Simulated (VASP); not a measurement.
# CdTe (Imm2) in VASP: relaxation of the atoms with LDA

Aim: the relaxation of the atoms of CdTe with LDA.

All numbers are computed with VASP 6.6.1; they aren't measurements. Logs are shortened: lines on timing, memory, paths and dates and some standing lists are left out, and cuts for length are marked.

**1. The cell of the first run**

It takes space group Imm2 (No. 44, orthorhombic). The conventional cell has a = 4.532 Å, b = 4.577 Å, c = 6.366 Å, α = 90.00°, β = 90.00°, γ = 90.00°. Within 3.7 Å of Cd (site symmetry mm2) lie 4 Te at 2.78 Å. Te (site symmetry mm2) has 4 Cd at 2.78 Å within 3.7 Å.

**2. Relaxation of the atoms, LDA (strained cell)**

Input file INCAR:

```
SYSTEM = CdTe
PREC     = Accurate       ! precision mode
ENCUT    = 450            ! plane-wave cutoff, eV
EDIFF    = 1E-7           ! SCF threshold, eV
ISMEAR   = 0              ! smearing method
SIGMA    = 0.02           ! smearing width, eV
LREAL    = .False.        ! projectors in reciprocal space
LASPH    = .True.         ! aspherical terms in the spheres
NELM     = 120            ! most SCF steps
ALGO     = Normal         ! electronic algorithm
ISIF     = 2              ! what is computed and relaxed
LWAVE    = .False.        ! write WAVECAR
LCHARG   = .False.        ! write CHGCAR
GGA      = CA             ! functional
IBRION   = 2              ! ionic algorithm
NSW      = 60             ! ionic steps
EDIFFG   = -0.002         ! ionic threshold
GGA_COMPAT= .False.      
NELMIN   = 4
```

Input file KPOINTS:

```
regular mesh
0
Gamma
  6 6 6
  0 0 0
```

Input file POSCAR:

```
CdTe
1.0
    0.0157642014      3.2206382373      3.1829514085
    3.2206382373      0.0157642014      3.1829514085
    3.2364024388      3.2364024388      0.0000000000
Cd Te
1 1
Direct
    0.0010924958      0.0010924958     -0.0010924958
    0.2489075042      0.2489075042      0.2510924958
```

Potentials or basis: VASP PAW LDA potentials, release 64 (Cd, Te).

Launch:

```
cat potpaw_LDA.64/Cd/POTCAR potpaw_LDA.64/Te/POTCAR > POTCAR
mpirun -np 1 vasp_std > vasp.out
```

OUTCAR:

```text
SYSTEM = CdTe
   PREC = Accurate
   ENCUT = 450
   EDIFF = 1E-7
   ISMEAR = 0
   LREAL = .False.
   LASPH = .True.
   NELM = 120
   ISIF = 2
   GGA = CA
   IBRION = 2
   NSW = 60
   EDIFFG = -0.002
   NELMIN = 4

 ion  position               nearest neighbor table
   1  0.001  0.001  0.999-   2 2.78   2 2.78   2 2.78   2 2.78
   2  0.249  0.249  0.251-   1 2.78   1 2.78   1 2.78   1 2.78

  LATTYP: Found a body centered orthorhombic cell.
 ALAT       =     4.5323763273
 B/A-ratio  =     1.0098376418
 C/A-ratio  =     1.4045397728

  Lattice vectors:

 A1 = (   3.2206382374,   0.0157642015,  -3.1829514085)
 A2 = (  -3.2206382373,  -0.0157642014,  -3.1829514085)
 A3 = (   0.0157642014,   3.2206382373,   3.1829514085)

Analysis of symmetry for initial positions (statically):
=====================================================================
 Subroutine PRICEL returns:
 Original cell was already a primitive cell.

 Routine SETGRP: Setting up the symmetry group for a
 body centered orthorhombic supercell.

 Subroutine GETGRP returns: Found  4 space group operations
 (whereof  4 operations were pure point group operations)
 out of a pool of  8 trial point group operations.

The static configuration has the point symmetry C_2v.

Analysis of symmetry for dynamics (positions and initial velocities):
=====================================================================
 Subroutine PRICEL returns:
 Original cell was already a primitive cell.

 Routine SETGRP: Setting up the symmetry group for a
 body centered orthorhombic supercell.

 Subroutine GETGRP returns: Found  4 space group operations
 (whereof  4 operations were pure point group operations)
 out of a pool of  8 trial point group operations.

The dynamic configuration has the point symmetry C_2v.

 Subroutine INISYM returns: Found  4 space group operations
 (whereof  4 operations are pure point group operations),
 and found     1 'primitive' translations

----------------------------------------------------------------------------------------

                                     Primitive cell

  volume of cell :      66.0288

  direct lattice vectors                    reciprocal lattice vectors
     0.015764201  3.220638237  3.182951409    -0.156012372  0.156012372  0.157086910
     3.220638237  0.015764201  3.182951409     0.156012372 -0.156012372  0.157086910
     3.236402439  3.236402439  0.000000000     0.154492530  0.154492530 -0.157086910

  length of vectors
     4.528127520  4.528127520  4.576964222     0.270843160  0.270843160  0.269095114

  position of ions in fractional coordinates (direct lattice)
     0.001092496  0.001092496  0.998907504
     0.248907504  0.248907504  0.251092496

  ion indices of the primitive-cell ions
   primitive index   ion index
                 1           1
                 2           2

----------------------------------------------------------------------------------------

 KPOINTS: regular mesh

Automatic generation of k-mesh.
 Grid dimensions read from file:
 generate k-points for:    6    6    6

 Generating k-lattice:

  Cartesian coordinates                     Fractional coordinates (reciprocal lattice)
    -0.026002062  0.026002062  0.026181152     0.166666667  0.000000000  0.000000000
     0.026002062 -0.026002062  0.026181152     0.000000000  0.166666667  0.000000000
     0.025748755  0.025748755 -0.026181152     0.000000000  0.000000000  0.166666667

  Length of vectors
     0.045140527  0.045140527  0.044849186

  Shift w.r.t. Gamma in fractional coordinates (k-lattice)
     0.000000000  0.000000000  0.000000000

 Subroutine IBZKPT returns following result:
 ===========================================

 Found     46 irreducible k-points:

 Following reciprocal coordinates:
            Coordinates               Weight
  0.000000  0.000000  0.000000      1.000000
  0.166667 -0.000000  0.000000      4.000000
  0.333333  0.000000  0.000000      4.000000
  0.500000  0.000000  0.000000      2.000000
  0.166667  0.166667  0.000000      2.000000
  0.333333  0.166667  0.000000      4.000000
[... 16 lines left out ...]
 -0.166667  0.333333  0.166667      4.000000
  0.500000  0.500000  0.166667      4.000000
 [... further k-points ...]
   k-points           NKPTS =     46   k-points in BZ     NKDIM =     46   number of bands    NBANDS=     13
   number of dos      NEDOS =    301   number of ions     NIONS =      2
   total plane-waves  NPLWV =  32768
   dimension x,y,z NGX =    32 NGY =   32 NGZ =   32
   dimension x,y,z NGXF=    64 NGYF=   64 NGZF=   64
   ions per type =               1   1
   NGX,Y,Z   is equivalent  to a cutoff of  11.75, 11.75, 11.62 a.u.
   NGXF,Y,Z  is equivalent  to a cutoff of  23.50, 23.50, 23.25 a.u.
 SYSTEM =  CdTe
   PREC   = accura    normal or accurate (medium, high low for compatibility)
   ISTART =      0    job   : 0-new  1-cont  2-samecut
   ICHARG =      2    charge: 1-file 2-atom 10-const
   ISPIN  =      1    spin polarized calculation?
   LNONCOLLINEAR =      F non collinear calculations
   LSORBIT =      F    spin-orbit coupling
   LASPH  =      T    aspherical Exc in radial PAW
   ENCUT  =  450.0 eV  33.07 Ry    5.75 a.u.   7.83  7.83  7.92*2*pi/ulx,y,z
   NELM   =    120;   NELMIN=  4; NELMDL= -5     # of ELM steps
   EDIFF  = 0.1E-06   stopping-criterion for ELM
   LREAL  =      F    real-space projection
   EDIFFG = -.2E-02   stopping-criterion for IOM
   NSW    =     60    number of steps for IOM
   IBRION =      2    ionic relax: 0-MD 1-quasi-New 2-CG
   NFREE  =      1    steps in history (QN), initial steepest desc. (CG)
   ISIF   =      2    stress and relaxation
   ISYM   =      2    0-nonsym 1-usesym 2-fastsym
   POTIM  = 0.5000    time-step for ionic-motion
   TEBEG  =    0.0;   TEEND  =   0.0 temperature during run
   PSTRESS=    0.0 pullay stress
   NELECT =      18.0000    total number of electrons
   NUPDOWN=      -1.0000    fix difference up-down
   EMIN   =  10.00;   EMAX   =-10.00  energy-range for DOS
   EFERMI =   0.00;   METHOD = LEGACY
   ISMEAR =     0;   SIGMA  =   0.02  broadening in eV -4-tet -1-fermi 0-gaus
   EFERMI_NEDOS =   21; number of points for ismear=-14 and -15
   IALGO  =     38    algorithm
   IMIX   =      4    mixing-type and parameters
     AMIX     =   0.40;   BMIX     =  1.00
     AMIX_MAG =   1.60;   BMIX_MAG =  1.00
  volume/ion in A,a.u.               =      33.01       222.79
  Fermi-wavevector in a.u.,A,eV,Ry     =   1.061503  2.005950 15.330886  1.126788
  Thomas-Fermi vector in A             =   2.196921
   LORBIT       =      0    0 simple, 1 ext, 2 COOP (PROOUT), +10 PAW based schemes
   GGA     = CA    functional components
   LHFCALC =     F    Hartree Fock is set to
   AEXX    =    0.0000 exact exchange contribution
   IVDW    =     0    specifies the selected vdW correction
   LEPSILON=     F    determine dielectric tensor
   LRPA    =     F    only Hartree local field effects (RPA)
 conjugate gradient relaxation of ions
 non-spin polarized calculation
 Gauss-broadening in eV      SIGMA  =   0.02
  energy-cutoff  :      450.00
  volume of cell :       66.03
 maximum number of plane-waves:      1444
   NGX = 15   NGY = 15   NGZ = 15

--------------------------------------- Ionic step        1  -------------------------------------------

 number of electron      18.0000005 magnetization

 Free energy of the ion-electron system (eV)
  ---------------------------------------------------
  ext. energy  EPLUGINS =         0.00000000
  ---------------------------------------------------
  free energy    TOTEN  =        -6.04315855 eV

  energy without entropy =       -6.04315855  energy(sigma->0) =       -6.04315855

------------------------ aborting loop because EDIFF is reached ----------------------------------------

  FORCE on cell =-STRESS in cart. coord.  units (eV):
  Direction    XX          YY          ZZ          XY          YZ          ZX
  --------------------------------------------------------------------------------------
  -------------------------------------------------------------------------------------
  Total       -0.0208734     -0.0208734      0.0656052     -0.0801591     -0.0000000     -0.0000000
  in kB       -0.5064897     -0.5064897      1.5918980     -1.9450461     -0.0000000     -0.0000000
  external PRESSURE =       0.1929729 kB  Pullay stress =       0.0000000 kB
[... 57 lines left out ...]
  energy  without entropy=       -6.0431600225  energy(sigma->0) =       -6.04316002

--------------------------------------- Ionic step        3  -------------------------------------------

 number of electron      18.0000005 magnetization

 Free energy of the ion-electron system (eV)
  ---------------------------------------------------
  ext. energy  EPLUGINS =         0.00000000
  ---------------------------------------------------
  free energy    TOTEN  =        -6.04316065 eV

  energy without entropy =       -6.04316065  energy(sigma->0) =       -6.04316065

 E-fermi :   2.5848     XC(G=0):  -9.0768

 val. band max:        2.4681259519   @ k =   0.0000   0.0000   0.0000
 cond. band min:       3.0836997777   @ k =   0.0000   0.0000   0.0000
 fundamental gap:      0.6155738258
 Fermi energy:         2.5848081272

 k-point     1 :       0.0000    0.0000    0.0000
  band No.  band energies     occupation
      1      -8.9744      2.00000
      2      -5.9652      2.00000
      3      -5.9622      2.00000
      4      -5.9611      2.00000
      5      -5.6777      2.00000
      6      -5.6747      2.00000
      7       2.4035      2.00000
      8       2.4560      2.00000
      9       2.4681      2.00000
     10       3.0837      0.00000
     11       6.8781      0.00000
     12       6.9195      0.00000
     13       6.9663      0.00000
[... 353 lines left out ...]
 k-point    24 :       0.5000    0.5000    0.1667
  band No.  band energies     occupation
      1      -8.4400      2.00000
      2      -5.8304      2.00000
      3      -5.8090      2.00000
      4      -5.7547      2.00000
      5      -5.6519      2.00000
      6      -5.2037      2.00000
      7      -1.8461      2.00000
      8       0.0894      2.00000
      9       0.7007      2.00000
     10       5.1211      0.00000
     11       5.9098      0.00000
     12       9.3841      0.00000
     13      10.0965      0.00000

 [... further k-points ...]

------------------------ aborting loop because EDIFF is reached ----------------------------------------

  FORCE on cell =-STRESS in cart. coord.  units (eV):
  Direction    XX          YY          ZZ          XY          YZ          ZX
  --------------------------------------------------------------------------------------
  -------------------------------------------------------------------------------------
  Total       -0.0176219     -0.0176219      0.0689528     -0.0859739     -0.0000000     -0.0000000
  in kB       -0.4275932     -0.4275932      1.6731281     -2.0861423     -0.0000000     -0.0000000
  external PRESSURE =       0.2726472 kB  Pullay stress =       0.0000000 kB
[... 17 lines left out ...]
  FREE ENERGIE OF THE ION-ELECTRON SYSTEM (eV)
  ---------------------------------------------------
  free  energy   TOTEN  =        -6.0431606499 eV

  energy  without entropy=       -6.0431606499  energy(sigma->0) =       -6.04316065

 reached required accuracy - stopping structural energy minimisation
```

Wall time 43 s (1 thread of Oxide Virtual Turin-like, shared host); peak memory 0.14 GiB.

Results:

```yaml
Free_energy: -6.0432 eV
Energy_gained_by_relaxing: 0.0 meV/atom
Ionic_steps: 3
Pressure_after_relaxing: 0.0 GPa
Band_gap_on_the_k_mesh: 0.62 eV
```

Final structure:
```cif
data_structure
_symmetry_space_group_name_H-M 'P 1'
_symmetry_Int_Tables_number 1
_cell_length_a 4.5281
_cell_length_b 4.5281
_cell_length_c 4.5770
_cell_angle_alpha 59.643
_cell_angle_beta 59.643
_cell_angle_gamma 60.062
_cell_volume 66.03
loop_
_atom_site_label
_atom_site_type_symbol
_atom_site_fract_x
_atom_site_fract_y
_atom_site_fract_z
_atom_site_occupancy
Cd1 Cd 0.00102 0.00102 0.99898 1
Te1 Te 0.24898 0.24898 0.25102 1
```

Caveat: the cell differs from its parent crystal (strained cell); semilocal functionals underestimate gaps, and a narrow one can read as zero; spin-orbit coupling is left out, which moves the levels of the heavy elements.
